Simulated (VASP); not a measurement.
Write the native input for VASP 6.6.1 that does the following.

| Quantity | Value |
| --- | --- |
| Task | relaxation of the atoms |
| Functional | PBE |
| Potentials or basis | VASP PAW PBE potentials, release 64 (I, Cu) |
| Cutoff | 590 eV |
| k mesh | 6 × 6 × 4 |
| Occupations | gaussian, width 0.03 eV |
| Spin | no spin polarisation |
| Tolerance level | standard |
| Purpose | geometry |
| Further INCAR settings | ALGO = Normal; EDIFF = 1e-07; IBRION = 2; EDIFFG = -0.002; NSW = 120 |

The structure of CuI lies in POSCAR:

```
CuI
1.0
    4.0901961900      0.0000000000      0.0000000000
    0.0000000000      4.0901961900      0.0000000000
    0.0000000000      0.0000000000      6.5514580400
I Cu
2 2
Direct
    0.0115280000      0.4993250000      0.7591220000
    0.4809290000     -0.0056990000      0.2552630000
    0.0125220000     -0.0012590000     -0.0153950000
    0.4998480000      0.5248380000     -0.0014880000
```

This cell differs from its parent crystal: atoms moved at random.

These files were run (other wordings do the same):

INCAR

```
  GGA = PE
  ISMEAR = 0
  SIGMA = 0.03
  LWAVE = False
  LCHARG = False
  ISIF = 2
  NSW = 120
  PREC = Accurate
  LASPH = True
  LREAL = False
  ALGO = Normal
  EDIFF = 1E-7
  NELM = 120
  GGA_COMPAT = False
  IBRION = 2
  EDIFFG = -0.002
  NELMIN = 4
  ENCUT = 590
  EFERMI = MIDGAP
  KPAR = 4
```

KPOINTS

```
Automatic mesh
0
Gamma
  6 6 4
  0 0 0
```

Potentials or basis: VASP PAW PBE potentials, release 64 (I, Cu).

Run with:

```console
$ cat potpaw_PBE.64/I/POTCAR potpaw_PBE.64/Cu/POTCAR > POTCAR
$ mpirun -np 4 vasp_std > vasp.out
```

It gave:

The energy gained by relaxing is 33.2 meV/atom, the ionic steps are 30 and the pressure after relaxing is 0.9 GPa. The band gap on the k mesh is 1.58 eV.

Caveat: the cell differs from its parent crystal (atoms moved at random); spin-orbit coupling is left out, which moves the levels of the heavy elements.

Run time: 9.8 min on 4 MPI ranks on Intel(R) Xeon(R) Platinum 8488C (Sapphire Rapids), with other jobs on the host, peak memory 0.37 GiB a rank.
